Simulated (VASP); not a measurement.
# Be2Sn (Fm-3m) in VASP: further runs

Runs on Be2Sn. Level: PBE. Tasks: single point.

Everything below comes from runs of VASP 6.6.1. Logs are shortened: lines on timing, memory, paths and dates and some standing lists are left out, and cuts for length are marked.

## Step 1: The cell of the first run

It takes space group Fm-3m (No. 225, cubic). The conventional cell has a = 5.803 Å, b = 5.803 Å, c = 5.803 Å, α = 90.00°, β = 90.00°, γ = 90.00°. Within 3.3 Å of Sn (site symmetry m-3m) lie 8 Be at 2.51 Å. Be (site symmetry -43m) has 4 Sn at 2.51 Å and 6 Be at 2.90 Å within 3.3 Å.

## Step 2: Single point, PBE

Contents of INCAR:

```
SYSTEM = Be2Sn
PREC = Accurate
ENCUT = 600
EDIFF = 1E-6
ISMEAR = -1
SIGMA = 0.02
LREAL = .FALSE.
LASPH = .TRUE.
NELM = 120
ALGO = Normal
ISIF = 2
LWAVE = .FALSE.
LCHARG = .FALSE.
GGA = PE
NBANDS = 16
GGA_COMPAT = .FALSE.
```

Contents of KPOINTS:

```
Automatic mesh
0
G
  6 6 6
  0 0 0
```

Contents of POSCAR:

```
Be2Sn
1.0
    0.0000000000      2.9015655568      2.9015655568
    2.9015655568      0.0000000000      2.9015655568
    2.9015655568      2.9015655568      0.0000000000
Sn Be
1 2
Direct
    0.0000000000      0.0000000000      0.0000000000
    0.2500000000      0.2500000000      0.2500000000
    0.7500000000      0.7500000000      0.7500000000
```

Potentials or basis: VASP PAW PBE potentials, release 64 (Sn_d, Be).

Command:

```bash
$ cat potpaw_PBE.64/Sn_d/POTCAR potpaw_PBE.64/Be/POTCAR > POTCAR
$ mpirun -np 1 vasp_std > vasp.out
```

OUTCAR:

```text
SYSTEM = Be2Sn
   PREC = Accurate
   ENCUT = 600
   EDIFF = 1E-6
   ISMEAR = -1
   LREAL = .FALSE.
   LASPH = .TRUE.
   NELM = 120
   ISIF = 2
   GGA = PE

 ion  position               nearest neighbor table
   1  0.000  0.000  0.000-   2 2.51   3 2.51   3 2.51   3 2.51   3 2.51   2 2.51   2 2.51   2 2.51

   2  0.250  0.250  0.250-   1 2.51   1 2.51   1 2.51   1 2.51
   3  0.750  0.750  0.750-   1 2.51   1 2.51   1 2.51   1 2.51

  LATTYP: Found a face centered cubic cell.
 ALAT       =     5.8031311136

  Lattice vectors:

 A1 = (   0.0000000000,   2.9015655568,   2.9015655568)
 A2 = (   2.9015655568,   0.0000000000,   2.9015655568)
 A3 = (   2.9015655568,   2.9015655568,   0.0000000000)

Analysis of symmetry for initial positions (statically):
=====================================================================
 Subroutine PRICEL returns:
 Original cell was already a primitive cell.

 Routine SETGRP: Setting up the symmetry group for a
 face centered cubic supercell.

 Subroutine GETGRP returns: Found 48 space group operations
 (whereof 48 operations were pure point group operations)
 out of a pool of 48 trial point group operations.

The static configuration has the point symmetry O_h .

Analysis of symmetry for dynamics (positions and initial velocities):
=====================================================================
 Subroutine PRICEL returns:
 Original cell was already a primitive cell.

 Routine SETGRP: Setting up the symmetry group for a
 face centered cubic supercell.

 Subroutine GETGRP returns: Found 48 space group operations
 (whereof 48 operations were pure point group operations)
 out of a pool of 48 trial point group operations.

The dynamic configuration has the point symmetry O_h .

 Subroutine INISYM returns: Found 48 space group operations
 (whereof 48 operations are pure point group operations),
 and found     1 'primitive' translations

----------------------------------------------------------------------------------------

                                     Primitive cell

  volume of cell :      48.8570

  direct lattice vectors                    reciprocal lattice vectors
     0.000000000  2.901565557  2.901565557    -0.172320766  0.172320766  0.172320766
     2.901565557  0.000000000  2.901565557     0.172320766 -0.172320766  0.172320766
     2.901565557  2.901565557  0.000000000     0.172320766  0.172320766 -0.172320766

  length of vectors
     4.103433363  4.103433363  4.103433363     0.298468322  0.298468322  0.298468322

  position of ions in fractional coordinates (direct lattice)
     0.000000000  0.000000000  0.000000000
     0.250000000  0.250000000  0.250000000
     0.750000000  0.750000000  0.750000000

  ion indices of the primitive-cell ions
   primitive index   ion index
                 1           1
                 2           2
                 3           3

----------------------------------------------------------------------------------------

 KPOINTS: Automatic mesh

Automatic generation of k-mesh.
 Grid dimensions read from file:
 generate k-points for:    6    6    6

 Generating k-lattice:

  Cartesian coordinates                     Fractional coordinates (reciprocal lattice)
    -0.028720128  0.028720128  0.028720128     0.166666667  0.000000000  0.000000000
     0.028720128 -0.028720128  0.028720128     0.000000000  0.166666667  0.000000000
     0.028720128  0.028720128 -0.028720128     0.000000000  0.000000000  0.166666667

  Length of vectors
     0.049744720  0.049744720  0.049744720

  Shift w.r.t. Gamma in fractional coordinates (k-lattice)
     0.000000000  0.000000000  0.000000000

 Subroutine IBZKPT returns following result:
 ===========================================

 Found     16 irreducible k-points:

 Following reciprocal coordinates:
            Coordinates               Weight
  0.000000  0.000000  0.000000      1.000000
  0.166667  0.000000  0.000000      8.000000
  0.333333  0.000000  0.000000      8.000000
  0.500000  0.000000  0.000000      4.000000
  0.166667  0.166667  0.000000      6.000000
  0.333333  0.166667  0.000000     24.000000
[... 8 lines left out ...]
 -0.333333  0.333333  0.166667     24.000000
 -0.333333  0.500000  0.166667     12.000000
   k-points           NKPTS =     16   k-points in BZ     NKDIM =     16   number of bands    NBANDS=     16
   number of dos      NEDOS =    301   number of ions     NIONS =      3
   total plane-waves  NPLWV =  46656
   dimension x,y,z NGX =    36 NGY =   36 NGZ =   36
   dimension x,y,z NGXF=    72 NGYF=   72 NGZF=   72
   ions per type =               1   2
   NGX,Y,Z   is equivalent  to a cutoff of  14.58, 14.58, 14.58 a.u.
   NGXF,Y,Z  is equivalent  to a cutoff of  29.17, 29.17, 29.17 a.u.
 SYSTEM =  Be2Sn
   PREC   = accura    normal or accurate (medium, high low for compatibility)
   ISTART =      0    job   : 0-new  1-cont  2-samecut
   ICHARG =      2    charge: 1-file 2-atom 10-const
   ISPIN  =      1    spin polarized calculation?
   LNONCOLLINEAR =      F non collinear calculations
   LSORBIT =      F    spin-orbit coupling
   LASPH  =      T    aspherical Exc in radial PAW
   ENCUT  =  600.0 eV  44.10 Ry    6.64 a.u.   8.20  8.20  8.20*2*pi/ulx,y,z
   NELM   =    120;   NELMIN=  2; NELMDL= -5     # of ELM steps
   EDIFF  = 0.1E-05   stopping-criterion for ELM
   LREAL  =      F    real-space projection
   EDIFFG = 0.1E-04   stopping-criterion for IOM
   NSW    =      0    number of steps for IOM
   IBRION =     -1    ionic relax: 0-MD 1-quasi-New 2-CG
   NFREE  =      0    steps in history (QN), initial steepest desc. (CG)
   ISIF   =      2    stress and relaxation
   ISYM   =      2    0-nonsym 1-usesym 2-fastsym
   POTIM  = 0.5000    time-step for ionic-motion
   TEBEG  =    0.0;   TEEND  =   0.0 temperature during run
   PSTRESS=    0.0 pullay stress
   NELECT =      18.0000    total number of electrons
   NUPDOWN=      -1.0000    fix difference up-down
   EMIN   =  10.00;   EMAX   =-10.00  energy-range for DOS
   EFERMI =   0.00;   METHOD = LEGACY
   ISMEAR =    -1;   SIGMA  =   0.02  broadening in eV -4-tet -1-fermi 0-gaus
   EFERMI_NEDOS =   21; number of points for ismear=-14 and -15
   IALGO  =     38    algorithm
   IMIX   =      4    mixing-type and parameters
     AMIX     =   0.40;   BMIX     =  1.00
     AMIX_MAG =   1.60;   BMIX_MAG =  1.00
  volume/ion in A,a.u.               =      16.29       109.90
  Fermi-wavevector in a.u.,A,eV,Ry     =   1.173609  2.217799 18.740081  1.377357
  Thomas-Fermi vector in A             =   2.310019
   LORBIT       =      0    0 simple, 1 ext, 2 COOP (PROOUT), +10 PAW based schemes
   GGA     = PE    functional components
   LHFCALC =     F    Hartree Fock is set to
   AEXX    =    0.0000 exact exchange contribution
   IVDW    =     0    specifies the selected vdW correction
   LEPSILON=     F    determine dielectric tensor
   LRPA    =     F    only Hartree local field effects (RPA)
 non-spin polarized calculation
  energy-cutoff  :      600.00
  volume of cell :       48.86
 maximum number of plane-waves:      1660
 NGX is ok and might be reduce to    36

 number of electron      18.0000002 magnetization

 Free energy of the ion-electron system (eV)
  ---------------------------------------------------
  ext. energy  EPLUGINS =         0.00000000
  ---------------------------------------------------
  free energy    TOTEN  =        -9.69209566 eV

  energy without entropy =       -9.68951110  energy(sigma->0) =       -9.69080338

 E-fermi :   6.6576     XC(G=0):  -9.8538

 val. band max:        6.6454105237   @ k =  -0.1667   0.1667   0.0000
 cond. band min:       6.9897811495   @ k =   0.5000   0.3333   0.0000
 fundamental gap:      0.3443706258
 Fermi energy:         6.6576488080

 k-point     1 :       0.0000    0.0000    0.0000
  band No.  band energies     occupation
      1     -14.7147      2.00000
      2     -14.7147      2.00000
      3     -14.7147      2.00000
      4     -14.6264      2.00000
      5     -14.6264      2.00000
      6      -4.3489      2.00000
[... 8 lines left out ...]
     15      12.3038      0.00000
     16      12.3038      0.00000

 k-point     2 :       0.1667    0.0000    0.0000
  band No.  band energies     occupation
      1     -14.7119      2.00000
      2     -14.7092      2.00000
      3     -14.7092      2.00000
      4     -14.6262      2.00000
      5     -14.6262      2.00000
      6      -4.0293      2.00000
[... 8 lines left out ...]
     15      12.0890      0.00000
     16      12.0890      0.00000

 k-point     3 :       0.3333    0.0000    0.0000
  band No.  band energies     occupation
      1     -14.7064      2.00000
      2     -14.6999      2.00000
      3     -14.6999      2.00000
      4     -14.6242      2.00000
      5     -14.6242      2.00000
      6      -3.1211      2.00000
[... 8 lines left out ...]
     15      13.5561      0.00000
     16      13.5561      0.00000

 k-point     4 :       0.5000    0.0000    0.0000
  band No.  band energies     occupation
      1     -14.7037      2.00000
      2     -14.6961      2.00000
      3     -14.6961      2.00000
      4     -14.6222      2.00000
      5     -14.6222      2.00000
      6      -2.2542      2.00000
[... 8 lines left out ...]
     15      15.4478      0.00000
     16      15.4478      0.00000

 k-point     5 :       0.1667    0.1667    0.0000
  band No.  band energies     occupation
      1     -14.7172      2.00000
      2     -14.7040      2.00000
      3     -14.7040      2.00000
      4     -14.6303      2.00000
      5     -14.6226      2.00000
      6      -3.9220      2.00000
[... 8 lines left out ...]
     15      13.3566      0.00000
     16      13.3566      0.00000

 k-point     6 :       0.3333    0.1667    0.0000
  band No.  band energies     occupation
      1     -14.7142      2.00000
      2     -14.6949      2.00000
      3     -14.6938      2.00000
      4     -14.6320      2.00000
      5     -14.6197      2.00000
      6      -3.2011      2.00000
[... 8 lines left out ...]
     15      14.6289      0.00000
     16      14.6948      0.00000

 k-point     7 :       0.5000    0.1667    0.0000
  band No.  band energies     occupation
      1     -14.7054      2.00000
      2     -14.6928      2.00000
      3     -14.6893      2.00000
      4     -14.6283      2.00000
      5     -14.6202      2.00000
      6      -2.1539      2.00000
[... 8 lines left out ...]
     15      15.7147      0.00000
     16      15.8622      0.00000

 k-point     8 :      -0.3333    0.1667    0.0000
  band No.  band energies     occupation
      1     -14.7012      2.00000
      2     -14.6974      2.00000
      3     -14.6930      2.00000
      4     -14.6254      2.00000
      5     -14.6237      2.00000
      6      -2.4856      2.00000
[... 8 lines left out ...]
     15      13.2841      0.00000
     16      15.6730      0.00000

 k-point     9 :      -0.1667    0.1667    0.0000
  band No.  band energies     occupation
      1     -14.7087      2.00000
      2     -14.7030      2.00000
      3     -14.7007      2.00000
      4     -14.6283      2.00000
      5     -14.6232      2.00000
      6      -3.5082      2.00000
[... 8 lines left out ...]
     15      11.9868      0.00000
     16      14.8759      0.00000

 k-point    10 :       0.3333    0.3333    0.0000
  band No.  band energies     occupation
      1     -14.7222      2.00000
      2     -14.6822      2.00000
      3     -14.6822      2.00000
      4     -14.6389      2.00000
      5     -14.6151      2.00000
      6      -2.6884      2.00000
[... 8 lines left out ...]
     15      16.3674      0.00000
     16      16.3674      0.00000

 k-point    11 :       0.5000    0.3333    0.0000
  band No.  band energies     occupation
      1     -14.7177      2.00000
      2     -14.6785      2.00000
      3     -14.6767      2.00000
      4     -14.6390      2.00000
      5     -14.6148      2.00000
      6      -1.7653      2.00000
[... 8 lines left out ...]
     15      16.1139      0.00000
     16      16.5479      0.00000

 k-point    12 :      -0.3333    0.3333    0.0000
  band No.  band energies     occupation
      1     -14.7059      2.00000
      2     -14.6870      2.00000
      3     -14.6813      2.00000
      4     -14.6317      2.00000
      5     -14.6208      2.00000
      6      -1.6061      2.00000
[... 8 lines left out ...]
     15      13.8498      0.00000
     16      14.2992      0.00000

 k-point    13 :       0.5000    0.5000    0.0000
  band No.  band energies     occupation
      1     -14.7247      2.00000
      2     -14.6712      2.00000
      3     -14.6712      2.00000
      4     -14.6436      2.00000
      5     -14.6113      2.00000
      6      -1.3722      2.00000
[... 8 lines left out ...]
     15      17.4287      0.00000
     16      17.4287      0.00000

 k-point    14 :       0.5000    0.3333    0.1667
  band No.  band energies     occupation
      1     -14.7100      2.00000
      2     -14.6914      2.00000
      3     -14.6826      2.00000
      4     -14.6335      2.00000
      5     -14.6186      2.00000
      6      -2.3504      2.00000
[... 8 lines left out ...]
     15      14.7240      0.00000
     16      16.2955      0.00000

 k-point    15 :      -0.3333    0.3333    0.1667
  band No.  band energies     occupation
      1     -14.6992      2.00000
      2     -14.6978      2.00000
      3     -14.6773      2.00000
      4     -14.6321      2.00000
      5     -14.6203      2.00000
      6      -1.5979      2.00000
[... 8 lines left out ...]
     15      13.4233      0.00000
     16      17.2275      0.00000

 k-point    16 :      -0.3333    0.5000    0.1667
  band No.  band energies     occupation
      1     -14.7116      2.00000
      2     -14.6848      2.00000
      3     -14.6712      2.00000
      4     -14.6380      2.00000
      5     -14.6165      2.00000
      6      -1.2784      2.00000
[... 8 lines left out ...]
     15      14.3150      0.00000
     16      17.8558      0.00000

------------------------ aborting loop because EDIFF is reached ----------------------------------------

  FORCE on cell =-STRESS in cart. coord.  units (eV):
  Direction    XX          YY          ZZ          XY          YZ          ZX
  --------------------------------------------------------------------------------------
  -------------------------------------------------------------------------------------
  Total        0.0909969      0.0909969      0.0909969     -0.0000000      0.0000000     -0.0000000
  in kB        2.9840765      2.9840765      2.9840765     -0.0000000      0.0000000     -0.0000000
  external PRESSURE =       2.9840765 kB  Pullay stress =       0.0000000 kB

 VOLUME and BASIS-vectors are now :
 -----------------------------------------------------------------------------
  energy-cutoff  :      600.00
  volume of cell :       48.86
      direct lattice vectors                 reciprocal lattice vectors
     0.000000000  2.901565557  2.901565557    -0.172320766  0.172320766  0.172320766
     2.901565557  0.000000000  2.901565557     0.172320766 -0.172320766  0.172320766
     2.901565557  2.901565557  0.000000000     0.172320766  0.172320766 -0.172320766

 POSITION                                       TOTAL-FORCE (eV/Angst)
 -----------------------------------------------------------------------------------
      0.00000      0.00000      0.00000         0.000000      0.000000      0.000000
      1.45078      1.45078      1.45078         0.000000     -0.000000      0.000000
      4.35235      4.35235      4.35235        -0.000000      0.000000     -0.000000
 -----------------------------------------------------------------------------------
    total drift:                               -0.000000      0.000000      0.000000

  FREE ENERGIE OF THE ION-ELECTRON SYSTEM (eV)
  ---------------------------------------------------
  free  energy   TOTEN  =        -9.6920956551 eV

  energy  without entropy=       -9.6895111001  energy(sigma->0) =       -9.69080338
```

It took 15 s on 1 thread of Intel Xeon 8481C, shared host; peak memory 0.2 GiB.

Results:

```yaml
Free_energy: -9.6921 eV
Pressure: 0.3 GPa
Band_gap_on_the_k_mesh: zero (bands 9 and 10 overlap by 1.26 eV)
```

Levels at points of the mesh, in eV from the Fermi level:
| k point | band 7 | band 8 | band 9 | band 10 | band 11 | band 12 |
| --- | --- | --- | --- | --- | --- | --- |
| (0.00, 0.00, 0.00) | 1.00 | 1.00 | 1.00 | 1.24 | 1.24 | 1.24 |
| (0.50, 0.00, 0.00) | -6.46 | -1.01 | -1.01 | 1.72 | 1.72 | 2.01 |
| (0.50, 0.50, 0.00) | -5.89 | -3.27 | -3.27 | -0.26 | 0.89 | 6.93 |

Caveat: the structure was generated, so it needn't be the stable form of Be2Sn; spin-orbit coupling is left out, which moves the levels of the heavy elements.

(Continued in part 2 of 2.)

The gap in the log of VASP goes by the Fermi energy; the results here count the filled bands.